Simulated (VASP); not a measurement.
**PaCl5: single point with PBEsol+U**

The system is PaCl5.

```
Pa Cl
1.0
    -2.38942   11.88842    8.00198
     5.99470    0.00000    8.09259
     8.38412   11.88842    0.09061
Pa Cl
8 40
Direct
  0.34142 0.40796 0.09044
  0.34216 0.40788 0.59205
  0.84187 0.90744 0.09262
  0.84188 0.90795 0.59299
  0.15830 0.09163 0.40774
  0.15802 0.09184 0.90860
  0.65957 0.58998 0.40971
  0.65841 0.59065 0.90840
  0.15333 0.28096 0.21991
  0.15468 0.28024 0.71953
  0.65541 0.77790 0.22063
  0.65466 0.78058 0.71924
  0.47078 0.59483 0.40506
  0.47090 0.59385 0.90277
  0.96798 0.09627 0.40551
  0.96877 0.09615 0.90569
  0.26399 0.98565 0.01472
  0.26565 0.98456 0.51229
  0.76302 0.48546 0.01533
  0.76495 0.48469 0.51552
  0.23696 0.51404 0.48564
  0.23557 0.51430 0.98500
  0.73510 0.01478 0.48739
  0.73506 0.01322 0.98782
  0.26252 0.89783 0.29486
  0.26351 0.89781 0.79592
  0.76447 0.39512 0.29769
  0.76569 0.39749 0.79474
  0.04551 0.29295 0.01418
  0.04643 0.29224 0.51390
  0.54426 0.79148 0.01433
  0.54694 0.79195 0.51461
  0.23518 0.60063 0.20458
  0.23439 0.59997 0.70671
  0.73408 0.09861 0.20819
  0.73434 0.09955 0.70801
  0.45682 0.20841 0.48471
  0.45490 0.20787 0.98366
  0.95641 0.70948 0.48476
  0.95710 0.70950 0.98383
  0.02987 0.90621 0.09733
  0.03001 0.90647 0.59686
  0.52945 0.40439 0.09565
  0.52900 0.40581 0.59822
  0.34687 0.21695 0.27823
  0.34682 0.21667 0.78014
  0.84838 0.71581 0.27906
  0.84665 0.71704 0.78020
```

* Program: VASP 6.6.1
* Task: single point
* Functional: PBEsol
* Potentials or basis: VASP PAW PBE potentials, release 64 (Pa, Cl)
* Cutoff: 520 eV
* k mesh: 1 × 1 × 1
* Occupations: fermi-dirac, width 0.01 eV
* Spin: no spin polarisation
* Hubbard terms: Pa f U = 4.0 eV
* Dipole correction: no
* Further INCAR settings: LREAL = Auto; ALGO = Normal; EDIFF = 1e-06; NBANDS = 222

```json
{
 "Pressure": "0.4 GPa",
 "Largest force": "0.276 eV/Å",
 "Band gap on the k mesh": "2.98 eV"
}
```

Forces on the atoms (eV/Å):
```
Pa   0.004 -0.044 -0.006
Pa  -0.013 -0.108 -0.007
Pa   0.015 -0.099  0.010
Pa  -0.002 -0.260  0.008
Pa  -0.012  0.145 -0.016
Pa  -0.005  0.202  0.001
Pa   0.000  0.017 -0.003
Pa   0.006  0.074  0.015
Cl  -0.009  0.065  0.024
Cl   0.000  0.083  0.002
Cl  -0.008  0.089  0.024
Cl   0.008  0.139 -0.031
Cl   0.008  0.091 -0.023
Cl   0.007  0.069 -0.026
Cl  -0.010  0.133  0.033
Cl   0.001  0.074 -0.009
Cl  -0.002 -0.031  0.004
Cl   0.001 -0.011  0.004
Cl   0.000  0.028 -0.001
Cl   0.000  0.065 -0.001
Cl  -0.001 -0.020  0.002
Cl  -0.001 -0.048  0.001
Cl  -0.002  0.062 -0.001
Cl   0.000 -0.023  0.003
Cl  -0.238 -0.025 -0.068
Cl  -0.253 -0.027 -0.074
Cl  -0.228 -0.022 -0.062
Cl  -0.246 -0.022 -0.070
Cl   0.257 -0.026  0.076
Cl   0.254 -0.023  0.074
Cl   0.237 -0.022  0.068
Cl   0.226 -0.022  0.065
Cl   0.234  0.023  0.064
Cl   0.252  0.023  0.069
Cl   0.242  0.023  0.067
Cl   0.264  0.029  0.075
Cl  -0.237  0.024 -0.067
Cl  -0.235  0.023 -0.065
Cl  -0.265  0.027 -0.074
Cl  -0.257  0.022 -0.071
Cl   0.003 -0.121 -0.015
Cl   0.005 -0.092 -0.018
Cl  -0.006 -0.081  0.016
Cl  -0.011 -0.057  0.033
Cl   0.000 -0.104  0.002
Cl  -0.001 -0.114  0.009
Cl   0.011 -0.060 -0.034
Cl   0.004 -0.067 -0.007
```

Stress tensor (GPa, compression positive):
```
 0.93  0.00  0.11
 0.00 -0.14  0.00
 0.11  0.00  0.51
```

Levels at points of the mesh, in eV from the valence-band top:
```csv
k point,band 188,band 189,band 190,band 191,band 192,band 193,band 194,band 195,band 196,band 197
"(0.00, 0.00, 0.00)",-0.10,-0.08,-0.07,-0.02,0.00,2.98,2.99,3.17,3.17,3.18
```

Eigenvalues of the final occupation matrices:
| site | spin | trace | eigenvalues |
| --- | --- | --- | --- |
| site 1 f | 1 | 0.52 | 0.01 0.03 0.05 0.08 0.08 0.10 0.18 |
| site 1 f | 2 | 0.52 | 0.01 0.03 0.05 0.08 0.08 0.10 0.18 |
| site 2 f | 1 | 0.52 | 0.01 0.03 0.05 0.08 0.08 0.10 0.18 |
| site 2 f | 2 | 0.52 | 0.01 0.03 0.05 0.08 0.08 0.10 0.18 |
| site 3 f | 1 | 0.52 | 0.01 0.03 0.05 0.08 0.08 0.10 0.18 |
| site 3 f | 2 | 0.52 | 0.01 0.03 0.05 0.08 0.08 0.10 0.18 |
| site 4 f | 1 | 0.52 | 0.01 0.03 0.05 0.08 0.08 0.10 0.18 |
| site 4 f | 2 | 0.52 | 0.01 0.03 0.05 0.08 0.08 0.10 0.18 |
| site 5 f | 1 | 0.52 | 0.01 0.03 0.05 0.08 0.08 0.10 0.18 |
| site 5 f | 2 | 0.52 | 0.01 0.03 0.05 0.08 0.08 0.10 0.18 |
| site 6 f | 1 | 0.52 | 0.01 0.03 0.05 0.08 0.08 0.10 0.18 |
| site 6 f | 2 | 0.52 | 0.01 0.03 0.05 0.08 0.08 0.10 0.18 |

Wall time 15 min on 1 thread of AMD EPYC 7R13 Processor (Zen 3), with other jobs on the host, peak memory 1.4 GiB.

Caveat: the k points lie up to 0.68 Å⁻¹ apart; the PAW data sets were made with another functional, which shifts forces and pressure a little; spin-orbit coupling is left out, which moves the levels of the heavy elements.
